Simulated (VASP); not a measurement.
Input of a VASP 6.6.1 run:

File POSCAR:

```
LiH
1.0
    0.0000000000      2.0367500000      2.0367500000
    2.0367500000      0.0000000000      2.0367500000
    2.0367500000      2.0367500000      0.0000000000
Li H
1 1
Direct
    0.0000000000      0.0000000000      0.0000000000
    0.5000000000      0.5000000000      0.5000000000
```

INCAR.step1

```
SYSTEM = LiH
ALGO     = Normal         ! electronic algorithm
EDIFF    = 1E-5           ! SCF threshold, eV
ENCUT    = 830            ! plane-wave cutoff, eV
GGA      = PE             ! functional
GGA_COMPAT= .False.      
ISMEAR   = 0              ! smearing method
LASPH    = .True.         ! aspherical terms in the spheres
LCHARG   = .False.        ! write CHGCAR
LREAL    = .False.        ! projectors in reciprocal space
LWAVE    = .True.         ! write WAVECAR
NBANDS   = 9              ! bands
NELM     = 120            ! most SCF steps
PREC     = Accurate       ! precision mode
SIGMA    = 0.01           ! smearing width, eV
```

File INCAR.step2:

```
SYSTEM = LiH
ALGO     = Normal         ! electronic algorithm
EDIFF    = 1E-6           ! SCF threshold, eV
ENCUT    = 830            ! plane-wave cutoff, eV
GGA_COMPAT= .False.      
ISIF     = 2              ! what is computed and relaxed
ISMEAR   = 0              ! smearing method
ISTART   = 1            
LASPH    = .True.         ! aspherical terms in the spheres
LCHARG   = .False.        ! write CHGCAR
LMIXTAU  = .True.       
LREAL    = .False.        ! projectors in reciprocal space
LWAVE    = .False.        ! write WAVECAR
METAGGA  = R2SCAN         ! meta-GGA
NBANDS   = 9              ! bands
NELM     = 120            ! most SCF steps
PREC     = Accurate       ! precision mode
SIGMA    = 0.01           ! smearing width, eV
```

File KPOINTS:

```
k-points
0
Gamma
  8 8 8
  0 0 0
```

Potentials or basis: VASP PAW PBE potentials, release 64 (Li_sv, H).

Launch:

```console
$ cat potpaw_PBE.64/Li_sv/POTCAR potpaw_PBE.64/H/POTCAR > POTCAR
$ cp INCAR.step1 INCAR
$ mpirun -np 1 vasp_std > vasp.out
$ cp INCAR.step2 INCAR
$ mpirun -np 1 vasp_std > vasp.out
```

Estimate the band gap on the k mesh.

3.60 eV.

Estimate the pressure.

-1.8 GPa.

Caveat: the PAW data sets were made with another functional, which shifts forces and pressure a little. A k mesh can miss the band edges.

The r2SCAN single point behind this (2 atoms in its input) took 36 s of wall time on one MPI rank of Intel Xeon 8481C. The host was shared with other jobs, which can slow a run.
